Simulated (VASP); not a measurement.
# MnGa7N8 (a cell with a defect) in VASP: single point with PBE

Aim: the single point of MnGa7N8 (a cell with a defect) with PBE.

All numbers are computed with VASP 6.6.1; they aren't measurements. Logs are shortened: lines on timing, memory, paths and dates and some standing lists are left out, and cuts for length are marked.

### 1 The cell of the first run

The cell holds a defect, 16 atoms: a = 5.243 Å, b = 6.437 Å, c = 6.437 Å, α = 120.00°, β = 90.00°, γ = 90.00°.

### 2 Single point, PBE, collinear spin, ferromagnetic start

Contents of INCAR:

```
SYSTEM = MnGa7N8
ALGO = Normal
EDIFF = 1E-6
ENCUT = 520
GGA = PE
GGA_COMPAT = .False.
ISIF = 2
ISMEAR = 0
ISPIN = 2
LASPH = .True.
LCHARG = .False.
LMAXMIX = 4
LORBIT = 11
LREAL = .False.
LWAVE = .False.
MAGMOM = 2 0 0 0 0 0 0 0 0 0 0 0 0 0 0 0
NBANDS = 90
NELM = 200
PREC = Accurate
SIGMA = 0.01
```

Contents of KPOINTS:

```
k-points
0
Gamma
  3 3 3
  0 0 0
```

Contents of POSCAR:

```
MnGa7N8
1.0
    0.0000000000      0.0000000000     -5.2430304920
   -3.2184289239      5.5744824167      0.0000000000
    6.4368578478      0.0000000000      0.0000000000
Mn Ga N
1 7 8
Direct
    0.0056820381      0.3333333333      0.1666666667
   -0.0007191357      0.8328943310      0.1657886621
   -0.0007191357      0.3342113379      0.6671056690
   -0.0007191357      0.8328943310      0.6671056690
    0.5015241330      0.1666641124      0.3333358876
    0.5015241330      0.6666717751      0.3333358876
    0.5015241330      0.1666641124      0.8333282249
    0.5006810995      0.6666666667      0.8333333333
    0.6208499391      0.3333333333      0.1666666667
    0.6239831633      0.8331018477      0.1662036953
    0.6239831633      0.3337963047      0.6668981523
    0.6239831633      0.8331018477      0.6668981523
    0.1247419738      0.1658536149      0.3341463851
    0.1247419738      0.6682927703      0.3341463851
    0.1247419738      0.1658536149      0.8317072297
    0.1241965198      0.6666666667      0.8333333333
```

Potentials or basis: VASP PAW PBE potentials, release 64 (Mn_pv, Ga_d, N).

Started as:

```bash
$ cat potpaw_PBE.64/Mn_pv/POTCAR potpaw_PBE.64/Ga_d/POTCAR potpaw_PBE.64/N/POTCAR > POTCAR
$ mpirun -np 1 vasp_std > vasp.out
```

OUTCAR:

```text
SYSTEM = MnGa7N8
   EDIFF = 1E-6
   ENCUT = 520
   GGA = PE
   ISIF = 2
   ISMEAR = 0
   ISPIN = 2
   LASPH = .True.
   LORBIT = 11
   LREAL = .False.
   NELM = 200
   PREC = Accurate

 ion  position               nearest neighbor table
   1  0.006  0.333  0.167-  13 1.97  14 1.97  15 1.97   9 2.02
   2  0.999  0.833  0.166-  16 1.97  10 1.97  14 1.97  13 1.97
   3  0.999  0.334  0.667-  16 1.97  11 1.97  15 1.97  13 1.97
   4  0.999  0.833  0.667-  16 1.97  12 1.97  15 1.97  14 1.97
   5  0.502  0.167  0.333-   9 1.96  10 1.97  11 1.97  13 1.98
   6  0.502  0.667  0.333-   9 1.96  12 1.97  10 1.97  14 1.98
[... 8 lines left out ...]
  15  0.125  0.166  0.832-   1 1.97   3 1.97   4 1.97   7 1.98
  16  0.124  0.667  0.833-   4 1.97   3 1.97   2 1.97   8 1.97

  LATTYP: Found a hexagonal cell.
 ALAT       =     6.4368578478
 C/A-ratio  =     0.8145325897

  Lattice vectors:

 A1 = (  -3.2184289239,   5.5744824167,   0.0000000000)
 A2 = (   6.4368578478,   0.0000000000,   0.0000000000)
 A3 = (   0.0000000000,   0.0000000000,  -5.2430304920)

Analysis of symmetry for initial positions (statically):
=====================================================================
 Subroutine PRICEL returns:
 Original cell was already a primitive cell.

 Routine SETGRP: Setting up the symmetry group for a
 hexagonal supercell.

 Subroutine GETGRP returns: Found  6 space group operations
 (whereof  2 operations were pure point group operations)
 out of a pool of 24 trial point group operations.

The static configuration has the point symmetry C_1h.
 The point group associated with its full space group is C_3v.

Analysis of symmetry for dynamics (positions and initial velocities):
=====================================================================
 Subroutine PRICEL returns:
 Original cell was already a primitive cell.

 Routine SETGRP: Setting up the symmetry group for a
 hexagonal supercell.

 Subroutine GETGRP returns: Found  6 space group operations
 (whereof  2 operations were pure point group operations)
 out of a pool of 24 trial point group operations.

The dynamic configuration has the point symmetry C_1h.
 The point group associated with its full space group is C_3v.

Analysis of structural, dynamic, and magnetic symmetry:
=====================================================================
 Subroutine PRICEL returns:
 Original cell was already a primitive cell.

 Routine SETGRP: Setting up the symmetry group for a
 hexagonal supercell.

 Subroutine GETGRP returns: Found  6 space group operations
 (whereof  2 operations were pure point group operations)
 out of a pool of 24 trial point group operations.

The overall configuration has the point symmetry C_1h.
 The point group associated with its full space group is C_3v.

 Subroutine INISYM returns: Found  6 space group operations
 (whereof  2 operations are pure point group operations),
 and found     1 'primitive' translations

----------------------------------------------------------------------------------------

                                     Primitive cell

  volume of cell :     188.1312

  direct lattice vectors                    reciprocal lattice vectors
     0.000000000  0.000000000 -5.243030492     0.000000000  0.000000000 -0.190729389
    -3.218428924  5.574482417  0.000000000     0.000000000  0.179388852  0.000000000
     6.436857848  0.000000000  0.000000000     0.155355303  0.089694426  0.000000000

  length of vectors
     5.243030492  6.436857848  6.436857848     0.190729389  0.179388852  0.179388852

  position of ions in fractional coordinates (direct lattice)
     0.005682038  0.333333333  0.166666667
     0.999280864  0.832894331  0.165788662
     0.999280864  0.334211338  0.667105669
     0.999280864  0.832894331  0.667105669
     0.501524133  0.166664112  0.333335888
     0.501524133  0.666671775  0.333335888
[... 8 lines left out ...]
     0.124741974  0.165853615  0.831707230
     0.124196520  0.666666667  0.833333333

[... 54 lines left out ...]
   k-points           NKPTS =      7   k-points in BZ     NKDIM =      7   number of bands    NBANDS=     90
   number of dos      NEDOS =    301   number of ions     NIONS =     16
   total plane-waves  NPLWV =  92160
   dimension x,y,z NGX =    40 NGY =   48 NGZ =   48
   dimension x,y,z NGXF=    80 NGYF=   96 NGZF=   96
   ions per type =               1   7   8
   NGX,Y,Z   is equivalent  to a cutoff of  12.68, 12.40, 12.40 a.u.
   NGXF,Y,Z  is equivalent  to a cutoff of  25.37, 24.79, 24.79 a.u.
 SYSTEM =  MnGa7N8
   PREC   = accura    normal or accurate (medium, high low for compatibility)
   ISTART =      0    job   : 0-new  1-cont  2-samecut
   ICHARG =      2    charge: 1-file 2-atom 10-const
   ISPIN  =      2    spin polarized calculation?
   LNONCOLLINEAR =      F non collinear calculations
   LSORBIT =      F    spin-orbit coupling
   LASPH  =      T    aspherical Exc in radial PAW
   ENCUT  =  520.0 eV  38.22 Ry    6.18 a.u.   9.75 11.97 11.97*2*pi/ulx,y,z
   NELM   =    200;   NELMIN=  2; NELMDL= -5     # of ELM steps
   EDIFF  = 0.1E-05   stopping-criterion for ELM
   LREAL  =      F    real-space projection
   EDIFFG = 0.1E-04   stopping-criterion for IOM
   NSW    =      0    number of steps for IOM
   IBRION =     -1    ionic relax: 0-MD 1-quasi-New 2-CG
   NFREE  =      0    steps in history (QN), initial steepest desc. (CG)
   ISIF   =      2    stress and relaxation
   ISYM   =      2    0-nonsym 1-usesym 2-fastsym
   POTIM  = 0.5000    time-step for ionic-motion
   TEBEG  =    0.0;   TEEND  =   0.0 temperature during run
   PSTRESS=    0.0 pullay stress
   NELECT =     144.0000    total number of electrons
   NUPDOWN=      -1.0000    fix difference up-down
   EMIN   =  10.00;   EMAX   =-10.00  energy-range for DOS
   EFERMI =   0.00;   METHOD = LEGACY
   ISMEAR =     0;   SIGMA  =   0.01  broadening in eV -4-tet -1-fermi 0-gaus
   EFERMI_NEDOS =   21; number of points for ismear=-14 and -15
   IALGO  =     38    algorithm
   IMIX   =      4    mixing-type and parameters
     AMIX     =   0.40;   BMIX     =  1.00
     AMIX_MAG =   1.60;   BMIX_MAG =  1.00
  volume/ion in A,a.u.               =      11.76        79.35
  Fermi-wavevector in a.u.,A,eV,Ry     =   1.497529  2.829920 30.512351  2.242595
  Thomas-Fermi vector in A             =   2.609406
   LORBIT       =     11    0 simple, 1 ext, 2 COOP (PROOUT), +10 PAW based schemes
   GGA     = PE    functional components
   LHFCALC =     F    Hartree Fock is set to
   AEXX    =    0.0000 exact exchange contribution
   IVDW    =     0    specifies the selected vdW correction
   LEPSILON=     F    determine dielectric tensor
   LRPA    =     F    only Hartree local field effects (RPA)
 spin polarized calculation
 Gauss-broadening in eV      SIGMA  =   0.01
  energy-cutoff  :      520.00
  volume of cell :      188.13
 maximum number of plane-waves:      5076
 NGX is ok and might be reduce to    40

 number of electron     143.9999861 magnetization       4.0000463

 Free energy of the ion-electron system (eV)
  ---------------------------------------------------
  ext. energy  EPLUGINS =         0.00000000
  ---------------------------------------------------
  free energy    TOTEN  =      -101.82513082 eV

  energy without entropy =     -101.82479793  energy(sigma->0) =     -101.82496437

 E-fermi :   6.2490     XC(G=0): -11.5085

 val. band max:        6.2081662310   @ k =   0.3333  -0.0000   0.3333
 cond. band min:       6.2537911263   @ k =   0.3333   0.3333   0.3333
 fundamental gap:      0.0456248953
 Fermi energy:         6.2490217638

 spin component 1

 k-point     1 :       0.0000    0.0000    0.0000
  band No.  band energies     occupation
      1     -43.9821      1.00000
      2     -43.9821      1.00000
      3     -43.8564      1.00000
      4     -10.6297      1.00000
      5      -9.8828      1.00000
      6      -9.8712      1.00000
[... 598 lines left out ...]
     83      11.7762      0.00000
     84      12.1096      0.00000
 Fermi energy:         6.2490217638

 spin component 2

 k-point     1 :       0.0000    0.0000    0.0000
  band No.  band energies     occupation
      1     -40.2077      1.00000
      2     -40.2077      1.00000
      3     -39.9068      1.00000
      4     -10.6016      1.00000
      5      -9.8739      1.00000
      6      -9.8614      1.00000
[... 598 lines left out ...]
     83      11.8827      0.00000
     84      12.2333      0.00000
 [bands above 84 left out]

------------------------ aborting loop because EDIFF is reached ----------------------------------------

  FORCE on cell =-STRESS in cart. coord.  units (eV):
  Direction    XX          YY          ZZ          XY          YZ          ZX
  --------------------------------------------------------------------------------------
  -------------------------------------------------------------------------------------
  Total        0.4246102      0.4246102      1.9579371      0.0000000      0.0000000      0.0000000
  in kB        3.6160973      3.6160973     16.6743332      0.0000000      0.0000000      0.0000000
  external PRESSURE =       7.9688426 kB  Pullay stress =       0.0000000 kB

 VOLUME and BASIS-vectors are now :
 -----------------------------------------------------------------------------
  energy-cutoff  :      520.00
  volume of cell :      188.13
      direct lattice vectors                 reciprocal lattice vectors
     0.000000000  0.000000000 -5.243030492     0.000000000  0.000000000 -0.190729389
    -3.218428924  5.574482417  0.000000000     0.000000000  0.179388852  0.000000000
     6.436857848  0.000000000  0.000000000     0.155355303  0.089694426  0.000000000

 POSITION                                       TOTAL-FORCE (eV/Angst)
 -----------------------------------------------------------------------------------
      0.00000      1.85816     -0.02979        -0.000000      0.000000     -0.004390
     -1.61345      4.64295     -5.23926         0.002761      0.001594      0.010122
      3.21843      1.86306     -5.23926        -0.000000     -0.003188      0.010122
      1.61345      4.64295     -5.23926        -0.002761      0.001594      0.010122
      1.60924      0.92907     -2.62951        -0.017239      0.009953     -0.022969
      0.00000      3.71635     -2.62951        -0.000000     -0.019906     -0.022969
[... 8 lines left out ...]
      4.81979      0.92455     -0.65403        -0.026552     -0.015330      0.008266
      3.21843      3.71632     -0.65117        -0.000000      0.000000     -0.011285
 -----------------------------------------------------------------------------------
    total drift:                                0.000023     -0.000000     -0.003533

  FREE ENERGIE OF THE ION-ELECTRON SYSTEM (eV)
  ---------------------------------------------------
  free  energy   TOTEN  =      -101.8251308189 eV

  energy  without entropy=     -101.8247979270  energy(sigma->0) =     -101.82496437

 total charge

# of ion       s       p       d       tot
------------------------------------------
    1        0.340   6.333   4.961  11.634
    2        0.784   0.861  10.161  11.806
    3        0.784   0.861  10.161  11.806
    4        0.784   0.861  10.161  11.806
    5        0.783   0.861  10.164  11.808
    6        0.783   0.861  10.164  11.808
[... 8 lines left out ...]
   15        1.238   2.475   0.000   3.713
   16        1.225   2.501   0.000   3.726
--------------------------------------------------
tot         15.671  32.278  76.100 124.049

 magnetization (x)

# of ion       s       p       d       tot
------------------------------------------
    1        0.025   0.059   3.451   3.535
    2        0.011   0.012   0.002   0.025
    3        0.011   0.012   0.002   0.025
    4        0.011   0.012   0.002   0.025
    5        0.007   0.010   0.004   0.021
    6        0.007   0.010   0.004   0.021
[... 8 lines left out ...]
   15        0.005  -0.024   0.000  -0.019
   16        0.001   0.002   0.000   0.003
--------------------------------------------------
tot          0.106   0.104   3.470   3.680
```

Wall time 6.3 min (1 thread of Intel Xeon (Emerald Rapids), shared host); peak memory 0.45 GiB.

What came out:

```
Free energy                                           : -101.8251 eV
Pressure                                              : 0.8 GPa
Largest force                                         : 0.037 eV/Å
Band gap on the k mesh                                : zero (filled and empty bands overlap)
Net moment                                            : 4.00 μB per cell
Site moments                                          : Mn +3.54; Ga +0.03, +0.02, +0.00 (each value once); N +0.04, +0.01, -0.02, +0.00 (each value once) μB
Valence electrons inside the program's atomic spheres : Mn 11.63; Ga 11.81; N 3.72, 3.73, 3.71 (each value once)
```

Forces in eV/Å, atoms in the order of the input:
```
Mn   0.000  0.000 -0.004
Ga   0.003  0.002  0.010
Ga   0.000 -0.003  0.010
Ga  -0.003  0.002  0.010
Ga  -0.017  0.010 -0.023
Ga   0.000 -0.020 -0.023
Ga   0.017  0.010 -0.023
Ga   0.000  0.000  0.000
N    0.000  0.000  0.037
N    0.006  0.003 -0.003
N    0.000 -0.006 -0.003
N   -0.006  0.003 -0.003
N    0.027 -0.015  0.008
N    0.000  0.031  0.008
N   -0.027 -0.015  0.008
N    0.000  0.000 -0.011
```

Caveat: the k points lie up to 0.40 Å⁻¹ apart, too coarse for converged energies and pressures of a metal. With open d or f shells a metallic result of PBE can be an artefact of self-interaction; +U or a hybrid may open a gap.

The gap in the log of VASP goes by the Fermi energy; the results here count the filled bands.